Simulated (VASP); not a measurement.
# InAs (F-43m) in VASP: notebook, part 2 of 2

VASP 6.6.1. Earlier steps stand in the parts before.

## 4. Relaxation of cell and atoms, PBEsol, target pressure 12.5 GPa, at which the enthalpy is minimised

This run uses another cell than the first one, of 24.13 Å³/atom.

Contents of INCAR:

```
PREC = Accurate ; ENCUT = 500
EDIFF = 1E-7 ; ISMEAR = 0
SIGMA = 0.02 ; LREAL = False
LASPH = True ; NELM = 120
ALGO = Normal ; ISIF = 3
LWAVE = False ; LCHARG = False
GGA = PS ; IBRION = 2
NSW = 100 ; EDIFFG = -0.002
PSTRESS = 125.0 ; GGA_COMPAT = False
NELMIN = 4
```

Contents of KPOINTS:

```
regular mesh
0
Gamma
  10 10 10
```

Contents of POSCAR:

```
InAs
1.0
    0.0000000000      2.8895657014      2.8895657014
    2.8895657014      0.0000000000      2.8895657014
    2.8895657014      2.8895657014      0.0000000000
In As
1 1
Direct
    0.0000000000      0.0000000000      0.0000000000
    0.2500000000      0.2500000000      0.2500000000
```

The run is started by

```sh
$ cat potpaw_PBE.64/In_d/POTCAR potpaw_PBE.64/As/POTCAR > POTCAR
$ mpirun -np 1 vasp_std > vasp.out
```

It took 80 s on 1 thread of Intel Xeon 8481C, shared host; peak memory 0.19 GiB.

The run converged. Its results:

```
Free energy                                                : -8.2138 eV
Relaxed volume                                             : 24.17 Å³/atom
Relaxed cell                                               : a = 4.089 Å, b = 4.089 Å, c = 4.089 Å, α = 60.00°, β = 60.00°, γ = 60.00°
Space group after relaxing (to 0.1 Å)                      : F-43m (No. 216)
Energy change on relaxing (the run minimises the enthalpy) : -3.1 meV/atom
Ionic steps                                                : 3
Pressure after relaxing                                    : 12.5 GPa
Band gap on the k mesh                                     : 0.40 eV
```

The path:
```
step  energy change (eV)  largest force (eV/Å)  pressure (GPa)  volume (Å³)
   1              0.0000                0.0000           12.68        48.25
   2             -0.0148                0.0000           12.25        48.44
   3             -0.0061                0.0000           12.51        48.33
```

Final structure:
```
In As
1.0
     0.00000    2.89112    2.89112
     2.89112    0.00000    2.89112
     2.89112    2.89112    0.00000
In As
1 1
Direct
  0.00000 0.00000 0.00000
  0.25000 0.25000 0.25000
```

Levels at points of the mesh, in eV from the valence-band top:
```
           k point  band 5  band 6  band 7  band 8  band 9  band 10  band 11  band 12  band 13
(0.00, 0.00, 0.00)  -14.50  -12.86    0.00    0.00    0.00     0.40     3.88     3.88     3.88
(0.50, 0.00, 0.00)  -14.49  -10.90   -6.59   -1.22   -1.22     1.17     4.66     4.66     6.79
(0.50, 0.50, 0.00)  -14.46  -10.20   -6.53   -2.85   -2.85     1.18     1.94    10.00    10.17
```

Caveat: the cell is relaxed towards a set pressure, so the run minimises the enthalpy, not the energy; semilocal functionals underestimate gaps, and a narrow one can read as zero; the PAW data sets were made with another functional, which shifts forces and pressure a little; spin-orbit coupling is left out, which moves the levels of the heavy elements.

## 5. Single point, PBEsol

This run uses another cell than the first one, of 24.13 Å³/atom.

Contents of INCAR:

```
SYSTEM = InAs
ALGO     = Normal         ! electronic algorithm
EDIFF    = 1E-6           ! SCF threshold, eV
ENCUT    = 500            ! plane-wave cutoff, eV
GGA      = PS             ! functional
GGA_COMPAT= .FALSE.      
ISIF     = 2              ! what is computed and relaxed
ISMEAR   = 0              ! smearing method
LASPH    = .TRUE.         ! aspherical terms in the spheres
LCHARG   = .FALSE.        ! write CHGCAR
LREAL    = .FALSE.        ! projectors in reciprocal space
LWAVE    = .FALSE.        ! write WAVECAR
NBANDS   = 16             ! bands
NELM     = 120            ! most SCF steps
PREC     = Accurate       ! precision mode
SIGMA    = 0.1            ! smearing width, eV
```

Contents of KPOINTS:

```
k-points
0
G
  12 12 12
  0 0 0
```

POSCAR is that of step 4.

The run is started by

```sh
$ cat potpaw_PBE.64/In_d/POTCAR potpaw_PBE.64/As/POTCAR > POTCAR
$ mpirun -np 1 vasp_std > vasp.out
```

Run time: 47 s. Hardware: 1 thread of Intel Xeon 8481C, shared host; peak memory 0.2 GiB.

It converged, with:

| Quantity | Value |
| --- | --- |
| Free energy | -8.2084 eV |
| Pressure | 12.7 GPa |
| Band gap on the k mesh | 0.41 eV |

Levels at points of the mesh, in eV from the valence-band top:
| k point | band 5 | band 6 | band 7 | band 8 | band 9 | band 10 | band 11 | band 12 | band 13 | band 14 |
| --- | --- | --- | --- | --- | --- | --- | --- | --- | --- | --- |
| (0.00, 0.00, 0.00) | -14.50 | -12.88 | 0.00 | 0.00 | 0.00 | 0.41 | 3.88 | 3.88 | 3.88 | 7.82 |
| (0.50, 0.00, 0.00) | -14.49 | -10.91 | -6.60 | -1.22 | -1.22 | 1.17 | 4.67 | 4.67 | 6.79 | 9.67 |
| (0.50, 0.50, 0.00) | -14.47 | -10.21 | -6.53 | -2.85 | -2.85 | 1.18 | 1.94 | 10.01 | 10.18 | 10.18 |

Caveat: the cell stands under pressure; semilocal functionals underestimate gaps, and a narrow one can read as zero; the PAW data sets were made with another functional, which shifts forces and pressure a little; spin-orbit coupling is left out, which moves the levels of the heavy elements.

## 6. Single point, PBEsol

This run uses another cell than the first one, of 24.13 Å³/atom.

Changes to INCAR since step 5:

```diff
@@ -9,4 +9,6 @@
 LASPH    = .TRUE.         ! aspherical terms in the spheres
-LCHARG   = .FALSE.        ! write CHGCAR
+LCHARG   = .TRUE.         ! write CHGCAR
+LELF     = .TRUE.         ! ELF
 LREAL    = .FALSE.        ! projectors in reciprocal space
+LVHAR    = .TRUE.       
 LWAVE    = .FALSE.        ! write WAVECAR
@@ -15,2 +17,2 @@
 PREC     = Accurate       ! precision mode
-SIGMA    = 0.1            ! smearing width, eV
+SIGMA    = 0.02           ! smearing width, eV
```

Contents of KPOINTS:

```
k-points
0
G
  10 10 10
  0 0 0
```

POSCAR is that of step 5.

Potentials or basis: VASP PAW PBE potentials, release 64 (In_d, As).

The run is started by

```sh
$ cat potpaw_PBE.64/In_d/POTCAR potpaw_PBE.64/As/POTCAR > POTCAR
$ mpirun -np 1 vasp_std > vasp.out
```

OUTCAR:

```text
SYSTEM = InAs
   EDIFF = 1E-6
   ENCUT = 500
   GGA = PS
   ISIF = 2
   ISMEAR = 0
   LASPH = .TRUE.
   LREAL = .FALSE.
   NELM = 120
   PREC = Accurate

 ion  position               nearest neighbor table
   1  0.000  0.000  0.000-   2 2.50   2 2.50   2 2.50   2 2.50
   2  0.250  0.250  0.250-   1 2.50   1 2.50   1 2.50   1 2.50

  LATTYP: Found a face centered cubic cell.
 ALAT       =     5.7791314028

  Lattice vectors:

 A1 = (   0.0000000000,   2.8895657014,   2.8895657014)
 A2 = (   2.8895657014,   0.0000000000,   2.8895657014)
 A3 = (   2.8895657014,   2.8895657014,   0.0000000000)

Analysis of symmetry for initial positions (statically):
=====================================================================
 Subroutine PRICEL returns:
 Original cell was already a primitive cell.

 Routine SETGRP: Setting up the symmetry group for a
 face centered cubic supercell.

 Subroutine GETGRP returns: Found 24 space group operations
 (whereof 24 operations were pure point group operations)
 out of a pool of 48 trial point group operations.

[... 157 lines left out ...]
  ext. energy  EPLUGINS =         0.00000000
  ---------------------------------------------------
  free energy    TOTEN  =        -8.20766796 eV

  energy without entropy =       -8.20766796  energy(sigma->0) =       -8.20766796

 E-fermi :   5.9626     XC(G=0):  -9.8906

 val. band max:        5.8706429440   @ k =   0.0000   0.0000   0.0000
 cond. band min:       6.2765939311   @ k =   0.0000   0.0000   0.0000
 fundamental gap:      0.4059509871
 Fermi energy:         5.9626026397

 k-point     1 :       0.0000    0.0000    0.0000
  band No.  band energies     occupation
      1      -8.8304      2.00000
      2      -8.8304      2.00000
      3      -8.8304      2.00000
      4      -8.6335      2.00000
      5      -8.6335      2.00000
      6      -7.0053      2.00000
[... 433 lines left out ...]
      3      -8.7290      2.00000
      4      -8.6822      2.00000
      5      -8.6063      2.00000
      6      -5.1186      2.00000
[... 8 lines left out ...]
     15      17.3280      0.00000
     16      18.6669      0.00000

 [... further k-points ...]
[... 5 lines left out ...]
  --------------------------------------------------------------------------------------
  -------------------------------------------------------------------------------------
  Total        3.8128304      3.8128304      3.8128304     -0.0000000      0.0000000     -0.0000000
  in kB      126.5990212    126.5990212    126.5990212     -0.0000000      0.0000000     -0.0000000
  external PRESSURE =     126.5990212 kB  Pullay stress =       0.0000000 kB

 VOLUME and BASIS-vectors are now :
 -----------------------------------------------------------------------------
  energy-cutoff  :      500.00
  volume of cell :       48.25
      direct lattice vectors                 reciprocal lattice vectors
     0.000000000  2.889565701  2.889565701    -0.173036384  0.173036384  0.173036384
     2.889565701  0.000000000  2.889565701     0.173036384 -0.173036384  0.173036384
     2.889565701  2.889565701  0.000000000     0.173036384  0.173036384 -0.173036384

 POSITION                                       TOTAL-FORCE (eV/Angst)
 -----------------------------------------------------------------------------------
      0.00000      0.00000      0.00000        -0.000000     -0.000000     -0.000000
      1.44478      1.44478      1.44478         0.000000      0.000000      0.000000
 -----------------------------------------------------------------------------------
    total drift:                               -0.000000     -0.000000     -0.000000

  FREE ENERGIE OF THE ION-ELECTRON SYSTEM (eV)
  ---------------------------------------------------
  free  energy   TOTEN  =        -8.2076679641 eV

  energy  without entropy=       -8.2076679641  energy(sigma->0) =       -8.20766796
```

OSZICAR:

```text
N       E                     dE             d eps       ncg     rms          rms(c)
DAV:   1     0.113257078981E+03    0.11326E+03   -0.82005E+03  1528   0.124E+03
DAV:   2    -0.130353757859E+01   -0.11456E+03   -0.10976E+03  1656   0.299E+02
DAV:   3    -0.839061808221E+01   -0.70871E+01   -0.70584E+01  1936   0.738E+01
DAV:   4    -0.855796422460E+01   -0.16735E+00   -0.16732E+00  1848   0.122E+01
DAV:   5    -0.856525605715E+01   -0.72918E-02   -0.72917E-02  2232   0.218E+00    0.569E+00
DAV:   6    -0.825698540664E+01    0.30827E+00   -0.39919E-01  2336   0.131E+01    0.312E+00
DAV:   7    -0.820925317912E+01    0.47732E-01   -0.14319E-01  2160   0.435E+00    0.727E-01
DAV:   8    -0.820745814173E+01    0.17950E-02   -0.18874E-02  1888   0.162E+00    0.327E-01
DAV:   9    -0.820757394636E+01   -0.11580E-03   -0.10860E-03  1880   0.247E-01    0.186E-01
DAV:  10    -0.820765479773E+01   -0.80851E-04   -0.21786E-04  1960   0.282E-01    0.842E-02
DAV:  11    -0.820767028402E+01   -0.15486E-04   -0.69808E-05  2000   0.160E-01    0.422E-02
DAV:  12    -0.820766804953E+01    0.22345E-05   -0.99018E-06  2224   0.495E-02    0.736E-03
DAV:  13    -0.820766796408E+01    0.85452E-07   -0.12869E-06  1472   0.843E-03
   1 F= -.82076680E+01 E0= -.82076680E+01  d E =-.222804E-13
```

Run time: 32 s. Hardware: 1 thread of Intel Xeon 8481C, shared host; peak memory 0.19 GiB.

Results:

* Free energy: -8.2077 eV
* Pressure: 12.7 GPa
* Band gap on the k mesh: 0.41 eV

Levels at points of the mesh, in eV from the valence-band top:
```tsv
k point	band 6	band 7	band 8	band 9	band 10	band 11	band 12	band 13
(0.00, 0.00, 0.00)	-12.88	0.00	0.00	0.00	0.41	3.88	3.88	3.88
(0.50, 0.00, 0.00)	-10.91	-6.60	-1.22	-1.22	1.17	4.67	4.67	6.79
(0.50, 0.50, 0.00)	-10.21	-6.53	-2.85	-2.85	1.18	1.94	10.01	10.18
```

Caveat: the cell stands under pressure; semilocal functionals underestimate gaps, and a narrow one can read as zero; the PAW data sets were made with another functional, which shifts forces and pressure a little; spin-orbit coupling is left out, which moves the levels of the heavy elements.

## 7. Summary

```csv
task,cell,k mesh,smearing,gap on the mesh (eV),pressure (GPa)
single point,"a = 4.236 Å, angles 60.0°, 2 atoms",10 × 10 × 10,gaussian 0.01 eV,none,3.1
relaxation of cell and atoms,"relaxed to 25 GPa from a = 4.017 Å, angles 60.0°, 2 atoms",10 × 10 × 10,gaussian 0.02 eV,0.86,25.0
relaxation of cell and atoms,"relaxed to 12.5 GPa from a = 4.086 Å, angles 60.0°, 2 atoms",10 × 10 × 10,gaussian 0.02 eV,0.40,12.5
single point,"a = 4.086 Å, angles 60.0°, 2 atoms",12 × 12 × 12,gaussian 0.1 eV,0.41,12.7
single point,"a = 4.086 Å, angles 60.0°, 2 atoms",10 × 10 × 10,gaussian 0.02 eV,0.41,12.7
```

Alike in all rows: level PBEsol; potentials or basis VASP PAW PBE potentials, release 64 (In_d, As); no spin polarisation; cutoff (eV) 500.

Caveats: the PAW data sets were made with another functional, which shifts forces and pressure a little; spin-orbit coupling is left out, which moves the levels of the heavy elements; semilocal functionals underestimate gaps, and a narrow one can read as zero (at least some runs); the cell stands under pressure (at least some runs); the cell is relaxed towards a set pressure, so the run minimises the enthalpy, not the energy (at least some runs).

Absolute energies hang on the potentials; compare differences alone.

The gap in the log of VASP goes by the Fermi energy; the results here count the filled bands.